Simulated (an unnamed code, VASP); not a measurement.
One calculation of H2CSO, two programs

```
CELL_PARAMETERS angstrom
7.98173 0.00000 0.00000
0.00000 7.98173 0.00000
0.00000 0.00000 7.98173
ATOMIC_POSITIONS crystal
H 0.00492 0.50416 0.42706
H 0.02246 0.59462 0.41278
H 0.57994 0.90007 0.73815
H 0.51832 0.92248 0.67214
H 0.13177 0.71754 0.03629
H 0.16001 0.64829 0.09267
H 0.16000 0.91032 0.56095
H 0.21005 0.89516 0.48366
H 0.80657 0.66509 0.77857
H 0.84488 0.63423 0.69951
O 0.22699 0.06607 0.86075
O 0.53883 0.75569 0.04347
O 0.90593 0.96298 0.07306
O 0.72642 0.25224 0.79952
O 0.40846 0.23238 0.55191
C 0.27625 0.09817 0.99354
C 0.50953 0.70390 0.17576
C 0.85531 0.97766 0.20839
C 0.76313 0.31492 0.92543
C 0.37394 0.34029 0.64234
S 0.34292 0.14320 0.17151
S 0.47002 0.63569 0.35396
S 0.78650 0.99727 0.38958
S 0.81252 0.39926 0.09437
S 0.32763 0.48670 0.76285
```

Alike in both runs: functional r2SCAN; dispersion D3(BJ); k mesh 1 × 1 × 1; occupations fermi-dirac, width 0.05 eV; no spin polarisation.

The unnamed code relaxed the structure, and its values are those at the end. VASP's run is a single point on that final structure, the one shown.

|  | VASP | unnamed code |
| --- | --- | --- |
| version | VASP 6.6.1 | unnamed code |
| potentials or method | VASP PAW PBE potentials, release 64 (H_h, O_h, C_h, S) | scalar-relativistic, plane waves, PAW |
| plane-wave cutoff (eV) | 1100 | 500 |
| valence electrons in the cell | 90 | 90 |

```csv
,VASP,unnamed code,unnamed code less VASP
rms of the force components (eV/Å),0.105,0.050,-0.0546
```

VASP's potentials were made for PBE, not for r2SCAN. The unnamed code's warnings: dispersion damping borrowed.

Run times:

- unnamed code: 9.6 min of wall time on 1 thread of an Arm Neoverse V2, started by `dft run input.yaml --threads 1 --pin off --max-ram 3072MiB --backend cpu --events-out ev --progress --plain --runs-dir out`.

Each time is that of a single run on a host shared with other jobs, which can slow it. The unnamed code's time covers its whole relaxation, of 15 steps. The unnamed code was a development build.
